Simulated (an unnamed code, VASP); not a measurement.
# One calculation of Si2Ni, two programs

The input INCAR:

```
SYSTEM = Si2Ni
ALGO = Normal
EDIFF = 1E-6
ENCUT = 520
GGA = PE
ISIF = 2
ISMEAR = 0
LASPH = .TRUE.
LCHARG = .TRUE.
LELF = .TRUE.
LREAL = .FALSE.
LVHAR = .TRUE.
LWAVE = .FALSE.
NBANDS = 16
NELM = 80
PREC = Accurate
SIGMA = 0.15
```

Contents of KPOINTS:

```
k-points
0
G
  16 16 16
  0 0 0
```

POSCAR

```
Si2Ni
1.0
    0.0000000000      2.8510047948      2.8510047948
    2.7234129004      0.1275918944      2.7234129004
    2.7234129004      2.7234129004      0.1275918944
Si Ni
2 1
Direct
    0.2500000000      0.2500000000      0.2500000000
    0.7500000000      0.7500000000      0.7500000000
    0.0000000000      0.0000000000      0.0000000000
```

Input for the unnamed code:

```yaml
crystal:
  lattice:
    - [0.0, 2.8510047948, 2.8510047948]
    - [2.7234129004, 0.1275918944, 2.7234129004]
    - [2.7234129004, 2.7234129004, 0.1275918944]
  atoms:
    - { symbol: Si, position: [0.25, 0.25, 0.25] }
    - { symbol: Si, position: [0.75, 0.75, 0.75] }
    - { symbol: Ni, position: [0.0, 0.0, 0.0] }
basis:
  ecutwfc: 420
kpoints:
  mp_grid: { grid: [16, 16, 16] }
hamiltonian:
  xc: pbe
scf:
  occupations: { method: gaussian, width: 0.15 }
output:
  forces: true
  stress: true
  eigenvalues: true
```

Change from the starting cell: strain +0.0937 x Voigt [0, 0, 0, 1, 0, 0], atoms carried along.

Alike in both runs: task single point; functional PBE; k mesh 16 × 16 × 16; occupations gaussian, width 0.15 eV; no spin polarisation.

```csv
,VASP,unnamed code
version,VASP 6.6.1,unnamed code
potentials or method,"VASP PAW PBE potentials, release 64 (Si, Ni)","scalar-relativistic, plane waves, PAW"
plane-wave cutoff (eV),520,420
valence electrons in the cell,18,26
```

|  | VASP | unnamed code | unnamed code less VASP |
| --- | --- | --- | --- |
| gap on the k mesh at the Fermi level (eV) | none | none | - |
| pressure (GPa) | 1.4 | 1.4 | +0.08 |
| traceless stress, the component that is largest in VASP (GPa) | -10.17 | -10.18 | -0.007 |
| rms of the force components (eV/Å) | 0.325 | 0.325 | -0.0004 |

Atom by atom the forces differ by 0.000 eV/Å (rms over components). A gap of «none» marks a metal or a gap that the smearing closes. With one functional, cell and mesh, what is left measures potentials, basis and numerics. VASP's potentials hold 18 valence electrons a cell and the unnamed code's 26, so a difference there can come from the potentials and not from the codes.

Time and hardware:

|  | unnamed code | VASP |
| --- | --- | --- |
| wall time | 15 s | not given |
| run on | 1 thread | 1 core |
| processor | Intel Xeon Platinum 8488C (Sapphire Rapids) | Intel Xeon 8259CL |
| launch command | `dft run input.yaml --threads 1 --pin off --max-ram 2560MiB --backend cpu --events-out ev --progress --plain --runs-dir out` | `mpirun -np 1 vasp_std > vasp.out` |

Each run was timed once on a host shared with other jobs, which can slow it. A run may also have computed things that aren't shown. The unnamed code was a development build. These times show the scale of the cost.
